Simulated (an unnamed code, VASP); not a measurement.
# Two plane-wave programs on Ru

```
Ru
1.0
     2.70246    0.00000    0.00000
    -1.35123    2.34040    0.00000
     0.00000    0.00000    4.26584
Ru
2
Direct
  0.33333 0.66667 0.25000
  0.66667 0.33333 0.75000
```

Alike in both runs: task single point; functional r2SCAN; k mesh 24 × 24 × 12; occupations gaussian, width 0.1 eV; no spin polarisation.

```csv
,VASP,unnamed code
version,VASP 6.6.1,unnamed code
potentials or method,"VASP PAW PBE potentials, release 64 (Ru_pv)","scalar-relativistic, plane waves, PAW"
plane-wave cutoff (eV),550,500
valence electrons in the cell,28,32
```

```tsv
	VASP	unnamed code	unnamed code less VASP
gap on the k mesh at the Fermi level (eV)	none	none	-
pressure (GPa)	1.6	0.0	-1.53
traceless stress, the component that is largest in VASP (GPa)	-0.52	-0.63	-0.109
```

VASP's potentials were made for PBE, not for r2SCAN. A gap of «none» marks a metal or a gap that the smearing closes. VASP's potentials hold 28 valence electrons a cell and the unnamed code's 32, so a difference there can come from the potentials and not from the codes.

Cost of the runs:

|  | VASP | unnamed code |
| --- | --- | --- |
| wall time | not given | 7 s |
| run on | 1 core | 1 thread |
| processor | AMD EPYC 9755 | AMD EPYC 9R45 (Zen 5) |
| launch command | `mpirun -np 1 vasp_std > vasp.out` | `dft run input.yaml --threads 1 --pin off --max-ram 2560MiB --backend cpu --events-out ev --progress --plain --runs-dir out` |

Each time is that of a single run on a host shared with other jobs, which can slow it. A time includes anything else that the run computed. The unnamed code was a development build.
